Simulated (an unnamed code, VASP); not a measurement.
## ReS in VASP and in the unnamed code

```
Re S
1.0
     3.65546    0.00000    0.00000
    -1.82773    3.16572    0.00000
     0.00000    0.00000    5.18598
Re S
2 2
Direct
  0.00000 0.00000 0.00000
  0.00000 0.00000 0.50000
  0.33333 0.66667 0.25000
  0.66667 0.33333 0.75000
```

Alike in both runs: functional r2SCAN; k mesh 12 × 12 × 8; occupations gaussian, width 0.1 eV; no spin polarisation.

The unnamed code relaxed the structure, and its values are those at the end. VASP's run is a single point on that final structure, the one shown.

```csv
,VASP,unnamed code
version,VASP 6.6.1,unnamed code
potentials or method,"VASP PAW PBE potentials, release 64 (Re_sv_GW, S)","scalar-relativistic, plane waves, PAW"
plane-wave cutoff (eV),610,500
valence electrons in the cell,42,42
```

The unnamed code gave:

```
gap on the k mesh at the Fermi level (eV) : none
pressure (GPa)                            : 0.0
```

Question: Estimate VASP's values.

Answer: gap on the k mesh at the Fermi level (eV): none; pressure (GPa): -0.7.

VASP's potentials were made for PBE, not for r2SCAN. A gap of «none» marks a metal or a gap that the smearing closes.

Spin-orbit coupling is off throughout.

Cost of the runs:

|  | VASP | unnamed code |
| --- | --- | --- |
| wall time | not given | 205 s |
| run on | 1 core | 1 thread |
| processor | Intel Xeon 6975P-C (Granite Rapids) | AMD EPYC (Zen 3) |
| launch command | `mpirun -np 1 vasp_std > vasp.out` | `dft run input.yaml --threads 1 --pin off --max-ram 2560MiB --backend cpu --events-out ev --progress --plain --runs-dir out` |

Each run was timed once on a host shared with other jobs, which can slow it. The unnamed code's time covers its whole relaxation, of 6 steps. The unnamed code was a development build. These times show the scale of the cost.
